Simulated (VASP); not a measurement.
# Hf3Si2 (P4/mbm) in VASP: single point with PBEsol

Aim: the single point of Hf3Si2 with PBEsol.

Everything below comes from runs of VASP 6.6.1. Logs are shortened: lines on timing, memory, paths and dates and some standing lists are left out, and cuts for length are marked.

**1. The cell of the first run**

The structure is tetragonal, space group P4/mbm (No. 127). The conventional cell has a = 7.186 Å, b = 7.186 Å, c = 3.607 Å, α = 90.00°, β = 90.00°, γ = 90.00°. Hf (site symmetry m2m) has 6 Si at 2.73 to 2.82 Å and 11 Hf at 3.21 to 3.76 Å within 3.8 Å. Within 3.7 Å of Hf (site symmetry 4/m) lie 4 Si at 2.85 Å and 10 Hf at 3.21 to 3.61 Å. Si (site symmetry m2m) has 1 Si at 2.52 Å and 8 Hf at 2.73 to 2.85 Å within 3.3 Å.

**2. Single point, PBEsol (strain +0.0300 x Voigt [1, 1, 0, 0, 0, 0])**

INCAR

```
PREC = Accurate
ENCUT = 520
EDIFF = 1E-7
ISMEAR = 0
SIGMA = 0.15
LREAL = F
LASPH = T
NELM = 100
ALGO = Fast
ISIF = 2
LWAVE = F
LCHARG = F
GGA = PS
NBANDS = 49
```

KPOINTS

```
Automatic mesh
0
Gamma
  6 6 12
```

POSCAR

```
Hf3Si2
1.0
    7.1857548184      0.0000000000      0.0000000000
    0.0000000000      7.1857548184      0.0000000000
    0.0000000000      0.0000000000      3.6070281186
Hf Si
6 4
Direct
    0.6738642686      0.8261357314      0.5000000000
    0.8261357314      0.3261357314      0.5000000000
    0.3261357314      0.1738642686      0.5000000000
    0.1738642686      0.6738642686      0.5000000000
    0.5000000000      0.5000000000      0.0000000000
    0.0000000000      0.0000000000      0.0000000000
    0.6238117757      0.1238117757      0.0000000000
    0.8761882243      0.6238117757      0.0000000000
    0.1238117757      0.3761882243      0.0000000000
    0.3761882243      0.8761882243      0.0000000000
```

Potentials or basis: VASP PAW PBE potentials, release 64 (Hf_pv, Si).

Launch:

```bash
cat potpaw_PBE.64/Hf_pv/POTCAR potpaw_PBE.64/Si/POTCAR > POTCAR
mpirun -np 1 vasp_std > vasp.out
```

OUTCAR:

```text
PREC = Accurate
   ENCUT = 520
   EDIFF = 1E-7
   ISMEAR = 0
   LREAL = F
   LASPH = T
   NELM = 100
   ISIF = 2
   GGA = PS

 ion  position               nearest neighbor table
   1  0.674  0.826  0.500-   8 2.73   8 2.73  10 2.82   7 2.82   7 2.82  10 2.82   6 3.21   6 3.21
                             5 3.21   5 3.21   3 3.53   2 3.76   4 3.76   2 3.76   4 3.76
   2  0.826  0.326  0.500-   7 2.73   7 2.73   9 2.82   8 2.82   8 2.82   9 2.82   6 3.21   6 3.21
                             5 3.21   5 3.21   4 3.53   3 3.76   1 3.76   1 3.76   3 3.76
   3  0.326  0.174  0.500-   9 2.73   9 2.73  10 2.82   7 2.82   7 2.82  10 2.82   6 3.21   6 3.21
                             5 3.21   5 3.21   1 3.53   2 3.76   4 3.76   4 3.76   2 3.76
   4  0.174  0.674  0.500-  10 2.73  10 2.73   8 2.82   8 2.82   9 2.82   9 2.82   6 3.21   6 3.21
                             5 3.21   5 3.21   2 3.53   1 3.76   3 3.76   3 3.76   1 3.76
   5  0.500  0.500  0.000-   7 2.85   8 2.85   9 2.85  10 2.85   1 3.21   2 3.21   3 3.21   4 3.21
                             1 3.21   2 3.21   3 3.21   4 3.21
   6  0.000  0.000  0.000-   7 2.85   8 2.85   9 2.85  10 2.85   1 3.21   2 3.21   3 3.21   4 3.21
                             1 3.21   2 3.21   3 3.21   4 3.21
   7  0.624  0.124  0.000-  10 2.52   2 2.73   2 2.73   1 2.82   1 2.82   3 2.82   3 2.82   5 2.85
                             6 2.85
   8  0.876  0.624  0.000-   9 2.52   1 2.73   1 2.73   2 2.82   4 2.82   2 2.82   4 2.82   5 2.85
                             6 2.85
   9  0.124  0.376  0.000-   8 2.52   3 2.73   3 2.73   2 2.82   2 2.82   4 2.82   4 2.82   5 2.85
                             6 2.85
  10  0.376  0.876  0.000-   7 2.52   4 2.73   4 2.73   3 2.82   1 2.82   3 2.82   1 2.82   5 2.85
                             6 2.85

  LATTYP: Found a simple tetragonal cell.
 ALAT       =     7.1857548184
 C/A-ratio  =     0.5019692725

  Lattice vectors:

 A1 = (   7.1857548184,   0.0000000000,   0.0000000000)
 A2 = (   0.0000000000,   7.1857548184,   0.0000000000)
 A3 = (   0.0000000000,   0.0000000000,   3.6070281186)

Analysis of symmetry for initial positions (statically):
=====================================================================
 Subroutine PRICEL returns:
 Original cell was already a primitive cell.

 Routine SETGRP: Setting up the symmetry group for a
 simple tetragonal supercell.

 Subroutine GETGRP returns: Found 16 space group operations
 (whereof  8 operations were pure point group operations)
 out of a pool of 16 trial point group operations.

The static configuration has the point symmetry C_4h.
 The point group associated with its full space group is D_4h.

Analysis of symmetry for dynamics (positions and initial velocities):
=====================================================================
 Subroutine PRICEL returns:
 Original cell was already a primitive cell.

 Routine SETGRP: Setting up the symmetry group for a
 simple tetragonal supercell.

 Subroutine GETGRP returns: Found 16 space group operations
 (whereof  8 operations were pure point group operations)
 out of a pool of 16 trial point group operations.

The dynamic configuration has the point symmetry C_4h.
 The point group associated with its full space group is D_4h.

 Subroutine INISYM returns: Found 16 space group operations
 (whereof  8 operations are pure point group operations),
 and found     1 'primitive' translations

----------------------------------------------------------------------------------------

                                     Primitive cell

  volume of cell :     186.2492

  direct lattice vectors                    reciprocal lattice vectors
     7.185754818  0.000000000  0.000000000     0.139164225  0.000000000  0.000000000
     0.000000000  7.185754818  0.000000000     0.000000000  0.139164225  0.000000000
     0.000000000  0.000000000  3.607028119     0.000000000  0.000000000  0.277236541

  length of vectors
     7.185754818  7.185754818  3.607028119     0.139164225  0.139164225  0.277236541

  position of ions in fractional coordinates (direct lattice)
     0.673864269  0.826135731  0.500000000
     0.826135731  0.326135731  0.500000000
     0.326135731  0.173864269  0.500000000
     0.173864269  0.673864269  0.500000000
     0.500000000  0.500000000  0.000000000
     0.000000000  0.000000000  0.000000000
     0.623811776  0.123811776  0.000000000
     0.876188224  0.623811776  0.000000000
     0.123811776  0.376188224  0.000000000
     0.376188224  0.876188224  0.000000000

  ion indices of the primitive-cell ions
   primitive index   ion index
                 1           1
                 2           2
                 3           3
                 4           4
                 5           5
                 6           6
                 7           7
                 8           8
                 9           9
                10          10

----------------------------------------------------------------------------------------

 KPOINTS: Automatic mesh

Automatic generation of k-mesh.
 Grid dimensions read from file:
 generate k-points for:    6    6   12

 Generating k-lattice:

  Cartesian coordinates                     Fractional coordinates (reciprocal lattice)
     0.023194037  0.000000000  0.000000000     0.166666667  0.000000000  0.000000000
     0.000000000  0.023194037  0.000000000     0.000000000  0.166666667  0.000000000
     0.000000000  0.000000000  0.023103045     0.000000000  0.000000000  0.083333333

  Length of vectors
     0.023194037  0.023194037  0.023103045

  Shift w.r.t. Gamma in fractional coordinates (k-lattice)
     0.000000000  0.000000000  0.000000000

 Subroutine IBZKPT returns following result:
 ===========================================

 Found     70 irreducible k-points:

 Following reciprocal coordinates:
            Coordinates               Weight
  0.000000  0.000000  0.000000      1.000000
  0.166667  0.000000  0.000000      4.000000
  0.333333  0.000000  0.000000      4.000000
  0.500000  0.000000  0.000000      2.000000
  0.166667  0.166667  0.000000      4.000000
  0.333333  0.166667  0.000000      8.000000
[... 16 lines left out ...]
  0.333333  0.000000  0.166667      8.000000
  0.500000  0.000000  0.166667      4.000000
 [... further k-points ...]
   k-points           NKPTS =     70   k-points in BZ     NKDIM =     70   number of bands    NBANDS=     49
   number of dos      NEDOS =    301   number of ions     NIONS =     10
   total plane-waves  NPLWV =  81648
   dimension x,y,z NGX =    54 NGY =   54 NGZ =   28
   dimension x,y,z NGXF=   108 NGYF=  108 NGZF=   56
   ions per type =               6   4
   NGX,Y,Z   is equivalent  to a cutoff of  12.49, 12.49, 12.91 a.u.
   NGXF,Y,Z  is equivalent  to a cutoff of  24.99, 24.99, 25.81 a.u.
 SYSTEM =  unknown system
   PREC   = accura    normal or accurate (medium, high low for compatibility)
   ISTART =      0    job   : 0-new  1-cont  2-samecut
   ICHARG =      2    charge: 1-file 2-atom 10-const
   ISPIN  =      1    spin polarized calculation?
   LNONCOLLINEAR =      F non collinear calculations
   LSORBIT =      F    spin-orbit coupling
   LASPH  =      T    aspherical Exc in radial PAW
   ENCUT  =  520.0 eV  38.22 Ry    6.18 a.u.  13.36 13.36  6.71*2*pi/ulx,y,z
   NELM   =    100;   NELMIN=  2; NELMDL= -5     # of ELM steps
   EDIFF  = 0.1E-06   stopping-criterion for ELM
   LREAL  =      F    real-space projection
   EDIFFG = 0.1E-05   stopping-criterion for IOM
   NSW    =      0    number of steps for IOM
   IBRION =     -1    ionic relax: 0-MD 1-quasi-New 2-CG
   NFREE  =      0    steps in history (QN), initial steepest desc. (CG)
   ISIF   =      2    stress and relaxation
   ISYM   =      2    0-nonsym 1-usesym 2-fastsym
   POTIM  = 0.5000    time-step for ionic-motion
   TEBEG  =    0.0;   TEEND  =   0.0 temperature during run
   PSTRESS=    0.0 pullay stress
   NELECT =      76.0000    total number of electrons
   NUPDOWN=      -1.0000    fix difference up-down
   EMIN   =  10.00;   EMAX   =-10.00  energy-range for DOS
   EFERMI =   0.00;   METHOD = LEGACY
   ISMEAR =     0;   SIGMA  =   0.15  broadening in eV -4-tet -1-fermi 0-gaus
   EFERMI_NEDOS =   21; number of points for ismear=-14 and -15
   IALGO  =     68    algorithm
   IMIX   =      4    mixing-type and parameters
     AMIX     =   0.40;   BMIX     =  1.00
     AMIX_MAG =   1.60;   BMIX_MAG =  1.00
  volume/ion in A,a.u.               =      18.62       125.69
  Fermi-wavevector in a.u.,A,eV,Ry     =   1.214268  2.294634 20.061070  1.474447
  Thomas-Fermi vector in A             =   2.349693
   LORBIT       =      0    0 simple, 1 ext, 2 COOP (PROOUT), +10 PAW based schemes
   GGA     = PS    functional components
   LHFCALC =     F    Hartree Fock is set to
   AEXX    =    0.0000 exact exchange contribution
   IVDW    =     0    specifies the selected vdW correction
   LEPSILON=     F    determine dielectric tensor
   LRPA    =     F    only Hartree local field effects (RPA)
 non-spin polarized calculation
 RMM-DIIS sequential band-by-band and
 Gauss-broadening in eV      SIGMA  =   0.15
  energy-cutoff  :      520.00
  volume of cell :      186.25
 maximum number of plane-waves:      5068
 NGX is ok and might be reduce to    54

 number of electron      76.0000003 magnetization

 Free energy of the ion-electron system (eV)
  ---------------------------------------------------
  ext. energy  EPLUGINS =         0.00000000
  ---------------------------------------------------
  free energy    TOTEN  =       -94.37050072 eV

  energy without entropy =      -94.28922559  energy(sigma->0) =      -94.32986315

 E-fermi :   6.1234     XC(G=0): -11.4701

 val. band max:        6.1210220485   @ k =   0.3333   0.0000   0.4167
 cond. band min:       6.1403508921   @ k =   0.5000   0.3333   0.0000
 fundamental gap:      0.0193288436
 Fermi energy:         6.1234290308

 k-point     1 :       0.0000    0.0000    0.0000
  band No.  band energies     occupation
      1     -24.3514      2.00000
      2     -24.3514      2.00000
      3     -24.2998      2.00000
      4     -24.2134      2.00000
      5     -24.2060      2.00000
      6     -24.1929      2.00000
[... 41 lines left out ...]
     48       9.2602      0.00000
     49       9.4294      0.00000

 k-point     2 :       0.1667    0.0000    0.0000
  band No.  band energies     occupation
      1     -24.3500      2.00000
      2     -24.3449      2.00000
      3     -24.2851      2.00000
      4     -24.2336      2.00000
      5     -24.2050      2.00000
      6     -24.2020      2.00000
[... 41 lines left out ...]
     48       9.2404      0.00000
     49       9.5117      0.00000

 k-point     3 :       0.3333    0.0000    0.0000
  band No.  band energies     occupation
      1     -24.3395      2.00000
      2     -24.3277      2.00000
      3     -24.2670      2.00000
      4     -24.2608      2.00000
      5     -24.2269      2.00000
      6     -24.1907      2.00000
[... 41 lines left out ...]
     48       8.9372      0.00000
     49       9.2502      0.00000

 k-point     4 :       0.5000    0.0000    0.0000
  band No.  band energies     occupation
      1     -24.3208      2.00000
      2     -24.3208      2.00000
      3     -24.2790      2.00000
      4     -24.2790      2.00000
      5     -24.1978      2.00000
      6     -24.1978      2.00000
[... 977 lines left out ...]
     48       9.0230      0.00000
     49       9.5750      0.00000

 k-point    23 :       0.3333    0.0000    0.1667
  band No.  band energies     occupation
      1     -24.3212      2.00000
      2     -24.3209      2.00000
      3     -24.2860      2.00000
      4     -24.2709      2.00000
      5     -24.2371      2.00000
      6     -24.2137      2.00000
[... 41 lines left out ...]
     48       9.2894      0.00000
     49       9.5706      0.00000

 k-point    24 :       0.5000    0.0000    0.1667
  band No.  band energies     occupation
      1     -24.3167      2.00000
      2     -24.3167      2.00000
      3     -24.2900      2.00000
      4     -24.2900      2.00000
      5     -24.2153      2.00000
      6     -24.2153      2.00000
[... 41 lines left out ...]
     48       9.1861      0.00000
     49       9.4821      0.00000

 [... further k-points ...]
[... 5 lines left out ...]
  --------------------------------------------------------------------------------------
  -------------------------------------------------------------------------------------
  Total      -11.4690308    -11.4690308     -6.2942636      0.0000000      0.0000000     -0.0000000
  in kB      -98.6604258    -98.6604258    -54.1453536      0.0000000      0.0000000     -0.0000000
  external PRESSURE =     -83.8220684 kB  Pullay stress =       0.0000000 kB

 VOLUME and BASIS-vectors are now :
 -----------------------------------------------------------------------------
  energy-cutoff  :      520.00
  volume of cell :      186.25
      direct lattice vectors                 reciprocal lattice vectors
     7.185754818  0.000000000  0.000000000     0.139164225  0.000000000  0.000000000
     0.000000000  7.185754818  0.000000000     0.000000000  0.139164225  0.000000000
     0.000000000  0.000000000  3.607028119     0.000000000  0.000000000  0.277236541

 POSITION                                       TOTAL-FORCE (eV/Angst)
 -----------------------------------------------------------------------------------
      4.84222      5.93641      1.80351        -0.044634      0.044634      0.000000
      5.93641      2.34353      1.80351         0.044634      0.044634      0.000000
      2.34353      1.24935      1.80351         0.044634     -0.044634     -0.000000
      1.24935      4.84222      1.80351        -0.044634     -0.044634      0.000000
      3.59288      3.59288      0.00000         0.000000     -0.000000      0.000000
      0.00000      0.00000      0.00000         0.000000     -0.000000      0.000000
      4.48256      0.88968      0.00000         0.014320      0.014320      0.000000
      6.29607      4.48256      0.00000        -0.014320      0.014320      0.000000
      0.88968      2.70320      0.00000         0.014320     -0.014320     -0.000000
      2.70320      6.29607      0.00000        -0.014320     -0.014320      0.000000
 -----------------------------------------------------------------------------------
    total drift:                                0.000000      0.000000      0.000000

  FREE ENERGIE OF THE ION-ELECTRON SYSTEM (eV)
  ---------------------------------------------------
  free  energy   TOTEN  =       -94.3705007160 eV

  energy  without entropy=      -94.2892255934  energy(sigma->0) =      -94.32986315
```

Wall time 22 min (1 thread of Intel Xeon (Emerald Rapids), shared host); peak memory 0.59 GiB.

What came out:

```
Free energy            : -94.3705 eV
Pressure               : -8.4 GPa
Largest force          : 0.063 eV/Å
Band gap on the k mesh : zero (bands 38 and 39 overlap by 1.43 eV)
```

Forces on the atoms (eV/Å):
```
Hf  -0.045  0.045  0.000
Hf   0.045  0.045  0.000
Hf   0.045 -0.045  0.000
Hf  -0.045 -0.045  0.000
Hf   0.000  0.000  0.000
Hf   0.000  0.000  0.000
Si   0.014  0.014  0.000
Si  -0.014  0.014  0.000
Si   0.014 -0.014  0.000
Si  -0.014 -0.014  0.000
```

Stress tensor (GPa, compression positive):
```
-9.87  0.00  0.00
 0.00 -9.87  0.00
 0.00  0.00 -5.41
```

Levels at points of the mesh, in eV from the Fermi level:
```
           k point  band 34  band 35  band 36  band 37  band 38  band 39  band 40  band 41  band 42  band 43
(0.00, 0.00, 0.00)    -0.65    -0.65    -0.40    -0.29     0.15     0.92     1.39     1.64     1.64     1.90
(0.50, 0.00, 0.00)    -1.46    -0.03    -0.03     0.75     0.75     0.78     0.78     1.37     1.37     1.87
(0.50, 0.50, 0.00)    -0.89    -0.17    -0.17    -0.04    -0.04     0.43     0.43     1.23     1.23     1.92
(0.00, 0.00, 0.50)    -1.33    -0.65    -0.10    -0.04    -0.04     0.12     0.37     0.64     0.70     0.70
(0.50, 0.00, 0.50)    -1.51    -1.02    -1.02    -0.51    -0.51    -0.11    -0.11     1.85     1.85     2.51
(0.50, 0.50, 0.50)    -1.34    -1.15    -1.15    -0.68    -0.68    -0.68    -0.68     1.81     1.81     3.51
```

Caveat: the cell differs from its parent crystal (strain +0.0300 x Voigt [1, 1, 0, 0, 0, 0]); the cell stands under tension; the PAW data sets were made with another functional, which shifts forces and pressure a little; spin-orbit coupling is left out, which moves the levels of the heavy elements.
